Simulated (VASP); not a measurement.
# Ba2ZrS4 (I4/mmm) in VASP: relaxation of shape and atoms at fixed volume with r2SCAN

Aim: the relaxation of shape and atoms at fixed volume of Ba2ZrS4 with r2SCAN.

Everything below comes from runs of VASP 6.6.1. Logs are shortened: lines on timing, memory, paths and dates and some standing lists are left out, and cuts for length are marked.

## Step 1: The cell of the first run

It takes space group I4/mmm (No. 139, tetragonal). The conventional cell has a = 4.931 Å, b = 4.931 Å, c = 15.666 Å, α = 90.00°, β = 90.00°, γ = 90.00°. Within 4.2 Å of Ba (site symmetry 4mm) lie 9 S at 3.05 to 3.50 Å and 4 Zr at 4.13 Å. Zr (site symmetry 4/mmm) has 6 S at 2.47 to 2.56 Å within 3.3 Å. Within 3.6 Å of S (site symmetry mmm) lie 2 Zr at 2.47 Å and 4 Ba at 3.32 Å and 8 S at 3.49 to 3.55 Å. S (site symmetry 4mm) has 1 Zr at 2.56 Å and 5 Ba at 3.05 to 3.50 Å and 4 S at 3.55 Å within 3.6 Å.

## Step 2: Relaxation of shape and atoms at fixed volume, r2SCAN (27.21 Å³/atom)

Contents of POSCAR:

```
Ba2ZrS4
1.0
   -2.4654536480      2.4654536480      7.8328908249
    2.4654536480     -2.4654536480      7.8328908249
    2.4654536480      2.4654536480     -7.8328908249
Ba Zr S
2 1 4
Direct
    0.6418805358      0.6418805358      0.0000000000
    0.3581194642      0.3581194642      0.0000000000
    0.0000000000      0.0000000000      0.0000000000
    0.5000000000      0.0000000000      0.5000000000
    0.0000000000      0.5000000000      0.5000000000
    0.8368364185      0.8368364185      0.0000000000
    0.1631635815      0.1631635815      0.0000000000
```

Contents of INCAR.step1:

```
ALGO = Normal
EDIFF = 1E-5
EDIFFG = -0.005
ENCUT = 550
GGA = PE
GGA_COMPAT = F
IBRION = 2
ISIF = 3
ISMEAR = 0
KPAR = 4
LASPH = T
LCHARG = F
LREAL = F
LWAVE = T
NELM = 120
NELMIN = 4
NSW = 100
PREC = Accurate
SIGMA = 0.02
```

Contents of INCAR.step2:

```
ALGO = Normal
EDIFF = 1E-7
EDIFFG = -0.01
ENCUT = 550
GGA_COMPAT = F
IBRION = 2
ISIF = 4
ISMEAR = 0
ISTART = 1
KPAR = 4
LASPH = T
LCHARG = F
LMIXTAU = T
LREAL = F
LWAVE = F
METAGGA = R2SCAN
NELM = 120
NELMIN = 4
NSW = 50
PREC = Accurate
SIGMA = 0.02
```

Contents of KPOINTS:

```
k-points
0
Gamma
  8 8 8
```

Potentials or basis: VASP PAW PBE potentials, release 64 (Ba_sv, Zr_sv, S).

Started as:

```
> cat potpaw_PBE.64/Ba_sv/POTCAR potpaw_PBE.64/Zr_sv/POTCAR potpaw_PBE.64/S/POTCAR > POTCAR
> cp INCAR.step1 INCAR
> mpirun -np 4 vasp_std > vasp.out
> cp INCAR.step2 INCAR
> mpirun -np 4 vasp_std > vasp.out
```

OUTCAR:

```text
EDIFF = 1E-7
   EDIFFG = -0.01
   ENCUT = 550
   IBRION = 2
   ISIF = 4
   ISMEAR = 0
   ISTART = 1
   LASPH = T
   LREAL = F
   METAGGA = R2SCAN
   NELM = 120
   NELMIN = 4
   NSW = 50
   PREC = Accurate

 ion  position               nearest neighbor table
   1  0.642  0.642  0.000-   6 3.05   5 3.32   4 3.32   4 3.32   5 3.32   7 3.50   7 3.50   7 3.50
                             7 3.50   3 4.13   3 4.13   3 4.13   3 4.13   2 4.45
   2  0.358  0.358  0.000-   7 3.05   4 3.32   5 3.32   4 3.32   5 3.32   6 3.50   6 3.50   6 3.50
                             6 3.50   3 4.13   3 4.13   3 4.13   3 4.13   1 4.45
   3  0.000  0.000  0.000-   4 2.47   5 2.47   5 2.47   4 2.47   6 2.56   7 2.56   1 4.13   2 4.13
                             1 4.13   2 4.13   1 4.13   2 4.13   1 4.13   2 4.13
   4  0.500  0.000  0.500-   3 2.47   3 2.47   1 3.32   2 3.32   2 3.32   1 3.32
   5  0.000  0.500  0.500-   3 2.47   3 2.47   1 3.32   2 3.32   1 3.32   2 3.32
   6  0.837  0.837  0.000-   3 2.56   1 3.05   2 3.50   2 3.50   2 3.50   2 3.50
   7  0.163  0.163  0.000-   3 2.56   2 3.05   1 3.50   1 3.50   1 3.50   1 3.50

  LATTYP: Found a body centered tetragonal cell.
 ALAT       =     4.9309072960
 C/A-ratio  =     3.1770586445

  Lattice vectors:

 A1 = (  -2.4654536480,   2.4654536480,   7.8328908249)
 A2 = (   2.4654536480,  -2.4654536480,   7.8328908249)
 A3 = (   2.4654536480,   2.4654536480,  -7.8328908249)

Analysis of symmetry for initial positions (statically):
=====================================================================
 Subroutine PRICEL returns:
 Original cell was already a primitive cell.

 Routine SETGRP: Setting up the symmetry group for a
 body centered tetragonal supercell.

 Subroutine GETGRP returns: Found 16 space group operations
 (whereof 16 operations were pure point group operations)
 out of a pool of 16 trial point group operations.

The static configuration has the point symmetry D_4h.

Analysis of symmetry for dynamics (positions and initial velocities):
=====================================================================
 Subroutine PRICEL returns:
 Original cell was already a primitive cell.

 Routine SETGRP: Setting up the symmetry group for a
 body centered tetragonal supercell.

 Subroutine GETGRP returns: Found 16 space group operations
 (whereof 16 operations were pure point group operations)
 out of a pool of 16 trial point group operations.

The dynamic configuration has the point symmetry D_4h.

 Subroutine INISYM returns: Found 16 space group operations
 (whereof 16 operations are pure point group operations),
 and found     1 'primitive' translations

----------------------------------------------------------------------------------------

                                     Primitive cell

  volume of cell :     190.4477

  direct lattice vectors                    reciprocal lattice vectors
    -2.465453648  2.465453648  7.832890825     0.000000000  0.202802434  0.063833393
     2.465453648 -2.465453648  7.832890825     0.202802434  0.000000000  0.063833393
     2.465453648  2.465453648 -7.832890825     0.202802434  0.202802434  0.000000000

  length of vectors
     8.573861560  8.573861560  8.573861560     0.212611216  0.212611216  0.286805952

  position of ions in fractional coordinates (direct lattice)
     0.641880536  0.641880536  0.000000000
     0.358119464  0.358119464  0.000000000
     0.000000000  0.000000000  0.000000000
     0.500000000  0.000000000  0.500000000
     0.000000000  0.500000000  0.500000000
     0.836836418  0.836836418  0.000000000
     0.163163582  0.163163582  0.000000000

  ion indices of the primitive-cell ions
   primitive index   ion index
                 1           1
                 2           2
                 3           3
                 4           4
                 5           5
                 6           6
                 7           7

----------------------------------------------------------------------------------------

 KPOINTS: k-points

Automatic generation of k-mesh.
 Grid dimensions read from file:
 generate k-points for:    8    8    8

 Generating k-lattice:

  Cartesian coordinates                     Fractional coordinates (reciprocal lattice)
     0.000000000  0.025350304  0.007979174     0.125000000  0.000000000 -0.000000000
     0.025350304  0.000000000  0.007979174     0.000000000  0.125000000 -0.000000000
     0.025350304  0.025350304  0.000000000     0.000000000  0.000000000  0.125000000

  Length of vectors
     0.026576402  0.026576402  0.035850744

  Shift w.r.t. Gamma in fractional coordinates (k-lattice)
     0.000000000  0.000000000  0.000000000

 Subroutine IBZKPT returns following result:
 ===========================================

 Found     59 irreducible k-points:

 Following reciprocal coordinates:
            Coordinates               Weight
  0.000000  0.000000  0.000000      1.000000
  0.125000  0.000000  0.000000      8.000000
  0.250000  0.000000  0.000000      8.000000
  0.375000 -0.000000  0.000000      8.000000
  0.500000  0.000000  0.000000      4.000000
  0.125000  0.125000  0.000000      8.000000
[... 16 lines left out ...]
  0.250000  0.125000  0.125000     16.000000
  0.375000  0.125000  0.125000      8.000000
 [... further k-points ...]
   k-points           NKPTS =     59   k-points in BZ     NKDIM =     59   number of bands    NBANDS=     33
   number of dos      NEDOS =    301   number of ions     NIONS =      7
   total plane-waves  NPLWV = 343000
   dimension x,y,z NGX =    70 NGY =   70 NGZ =   70
   dimension x,y,z NGXF=   140 NGYF=  140 NGZF=  140
   ions per type =               2   1   4
   NGX,Y,Z   is equivalent  to a cutoff of  13.57, 13.57, 13.57 a.u.
   NGXF,Y,Z  is equivalent  to a cutoff of  27.15, 27.15, 27.15 a.u.
 SYSTEM =  unknown system
   PREC   = accura    normal or accurate (medium, high low for compatibility)
   ISTART =      1    job   : 0-new  1-cont  2-samecut
   ICHARG =      0    charge: 1-file 2-atom 10-const
   ISPIN  =      1    spin polarized calculation?
   LNONCOLLINEAR =      F non collinear calculations
   LSORBIT =      F    spin-orbit coupling
   LASPH  =      T    aspherical Exc in radial PAW
   ENCUT  =  550.0 eV  40.42 Ry    6.36 a.u.  16.40 16.40 16.40*2*pi/ulx,y,z
   NELM   =    120;   NELMIN=  4; NELMDL=  0     # of ELM steps
   EDIFF  = 0.1E-06   stopping-criterion for ELM
   LREAL  =      F    real-space projection
   EDIFFG = -.1E-01   stopping-criterion for IOM
   NSW    =     50    number of steps for IOM
   IBRION =      2    ionic relax: 0-MD 1-quasi-New 2-CG
   NFREE  =      1    steps in history (QN), initial steepest desc. (CG)
   ISIF   =      4    stress and relaxation
   ISYM   =      2    0-nonsym 1-usesym 2-fastsym
   POTIM  = 0.5000    time-step for ionic-motion
   TEBEG  =    0.0;   TEEND  =   0.0 temperature during run
   PSTRESS=    0.0 pullay stress
   NELECT =      56.0000    total number of electrons
   NUPDOWN=      -1.0000    fix difference up-down
   EMIN   =  10.00;   EMAX   =-10.00  energy-range for DOS
   EFERMI =   0.00;   METHOD = LEGACY
   ISMEAR =     0;   SIGMA  =   0.02  broadening in eV -4-tet -1-fermi 0-gaus
   EFERMI_NEDOS =   21; number of points for ismear=-14 and -15
   IALGO  =     38    algorithm
   IMIX   =      4    mixing-type and parameters
     AMIX     =   0.40;   BMIX     =  1.00
     AMIX_MAG =   1.60;   BMIX_MAG =  1.00
  volume/ion in A,a.u.               =      27.21       183.60
  Fermi-wavevector in a.u.,A,eV,Ry     =   1.088627  2.057206 16.124370  1.185108
  Thomas-Fermi vector in A             =   2.224812
   LORBIT       =      0    0 simple, 1 ext, 2 COOP (PROOUT), +10 PAW based schemes
   METAGGA = R2SCAN    functional components
   LHFCALC =     F    Hartree Fock is set to
   AEXX    =    0.0000 exact exchange contribution
   IVDW    =     0    specifies the selected vdW correction
   LEPSILON=     F    determine dielectric tensor
   LRPA    =     F    only Hartree local field effects (RPA)
 conjugate gradient relaxation of ions
 non-spin polarized calculation
 Gauss-broadening in eV      SIGMA  =   0.02
  energy-cutoff  :      550.00
  volume of cell :      190.45
 maximum number of plane-waves:      5608
 NGX is ok and might be reduce to    70

--------------------------------------- Ionic step        1  -------------------------------------------

 number of electron      55.9999999 magnetization

 Free energy of the ion-electron system (eV)
  ---------------------------------------------------
  ext. energy  EPLUGINS =         0.00000000
  ---------------------------------------------------
  free energy    TOTEN  =      -123.04982894 eV

  energy without entropy =     -123.04982894  energy(sigma->0) =     -123.04982894

------------------------ aborting loop because EDIFF is reached ----------------------------------------

  FORCE on cell =-STRESS in cart. coord.  units (eV):
  Direction    XX          YY          ZZ          XY          YZ          ZX
  --------------------------------------------------------------------------------------
  -------------------------------------------------------------------------------------
  Total        2.8023753      2.8023753      3.3587104      0.0000000      0.0000000      0.0000000
  in kB       23.5755115     23.5755115     28.2557862      0.0000000      0.0000000      0.0000000
  external PRESSURE =      25.1356031 kB  Pullay stress =       0.0000000 kB
[... 149 lines left out ...]
  energy  without entropy=     -123.0515718503  energy(sigma->0) =     -123.05157185

--------------------------------------- Ionic step        5  -------------------------------------------

 number of electron      55.9999999 magnetization

 Free energy of the ion-electron system (eV)
  ---------------------------------------------------
  ext. energy  EPLUGINS =         0.00000000
  ---------------------------------------------------
  free energy    TOTEN  =      -123.05159863 eV

  energy without entropy =     -123.05159863  energy(sigma->0) =     -123.05159863

 E-fermi :   3.2065     XC(G=0):  -9.6299

 val. band max:        2.9674266141   @ k =   0.5000   0.5000   0.0000
 cond. band min:       3.8569020179   @ k =   0.0000   0.0000   0.0000
 fundamental gap:      0.8894754038
 Fermi energy:         3.2065234656

 k-point     1 :       0.0000    0.0000    0.0000
  band No.  band energies     occupation
      1     -47.3792      2.00000
      2     -24.8171      2.00000
      3     -24.8171      2.00000
      4     -24.6417      2.00000
      5     -24.4669      2.00000
      6     -24.4402      2.00000
[... 853 lines left out ...]
     32       7.9116      0.00000
     33       8.1290      0.00000

 [... further k-points ...]

------------------------ aborting loop because EDIFF is reached ----------------------------------------

  FORCE on cell =-STRESS in cart. coord.  units (eV):
  Direction    XX          YY          ZZ          XY          YZ          ZX
  --------------------------------------------------------------------------------------
  -------------------------------------------------------------------------------------
  Total        2.8664861      2.8664861      2.8678855      0.0000000      0.0000000      0.0000000
  in kB       24.1148560     24.1148560     24.1266289      0.0000000      0.0000000      0.0000000
  external PRESSURE =      24.1187803 kB  Pullay stress =       0.0000000 kB
[... 22 lines left out ...]
  FREE ENERGIE OF THE ION-ELECTRON SYSTEM (eV)
  ---------------------------------------------------
  free  energy   TOTEN  =      -123.0515986338 eV

  energy  without entropy=     -123.0515986338  energy(sigma->0) =     -123.05159863

 reached required accuracy - stopping structural energy minimisation
```

Wall time 2.5 h (4 MPI ranks of Intel Xeon Platinum 8375C at 2.90GHz (Ice Lake), shared host); peak memory 1.2 GiB.

Results:

| Quantity | Value |
| --- | --- |
| Free energy | -123.0516 eV |
| Energy gained by relaxing | 0.3 meV/atom |
| Ionic steps | 5 |
| Pressure after relaxing | 2.4 GPa |
| Largest force after relaxing | 0.005 eV/Å |
| Band gap on the k mesh | 0.89 eV (least direct gap 1.03 eV) |

Forces on the atoms (eV/Å):
```
Ba   0.000  0.000  0.005
Ba   0.000  0.000 -0.005
Zr   0.000  0.000  0.000
S    0.000  0.000  0.000
S    0.000  0.000  0.000
S    0.000  0.000 -0.001
S    0.000  0.000  0.001
```

Step by step:
```tsv
step	energy change (eV)	largest force (eV/Å)	pressure (GPa)	volume (Å³)
1	0.0000	0.1352	2.51	190.45
2	-0.0016	0.0249	2.43	190.45
3	-0.0016	0.0250	2.43	190.45
4	-0.0017	0.0124	2.42	190.45
5	-0.0018	0.0051	2.41	190.45
```

Final structure:
```yaml
crystal:
  lattice:
    - [-2.46307, 2.46307, 7.84806]
    - [2.46307, -2.46307, 7.84806]
    - [2.46307, 2.46307, -7.84806]
  atoms:
    - { symbol: Ba, position: [0.64203, 0.64203, 0.00000] }
    - { symbol: Ba, position: [0.35797, 0.35797, 0.00000] }
    - { symbol: Zr, position: [0.00000, 0.00000, 0.00000] }
    - { symbol: S, position: [0.50000, 0.00000, 0.50000] }
    - { symbol: S, position: [0.00000, 0.50000, 0.50000] }
    - { symbol: S, position: [0.83627, 0.83627, 0.00000] }
    - { symbol: S, position: [0.16373, 0.16373, 0.00000] }
```

Levels at points of the mesh, in eV from the valence-band top:
```csv
k point,band 24,band 25,band 26,band 27,band 28,band 29,band 30,band 31,band 32,band 33
"(0.00, 0.00, 0.00)",-0.97,-0.97,-0.17,-0.17,-0.14,0.89,1.90,1.90,3.17,3.43
"(0.50, 0.00, 0.00)",-1.66,-1.47,-0.66,-0.57,-0.33,2.41,3.54,3.60,4.04,5.19
"(0.50, 0.50, 0.00)",-1.21,-0.87,-0.72,-0.17,0.00,3.91,4.08,4.14,4.20,5.05
"(0.50, 0.50, 0.50)",-1.19,-1.19,-0.92,-0.30,-0.30,0.90,2.53,2.53,2.84,3.79
```

Caveat: the PAW data sets were made with another functional, which shifts forces and pressure a little; spin-orbit coupling is left out, which moves the levels of the heavy elements. A k mesh can miss the band edges.
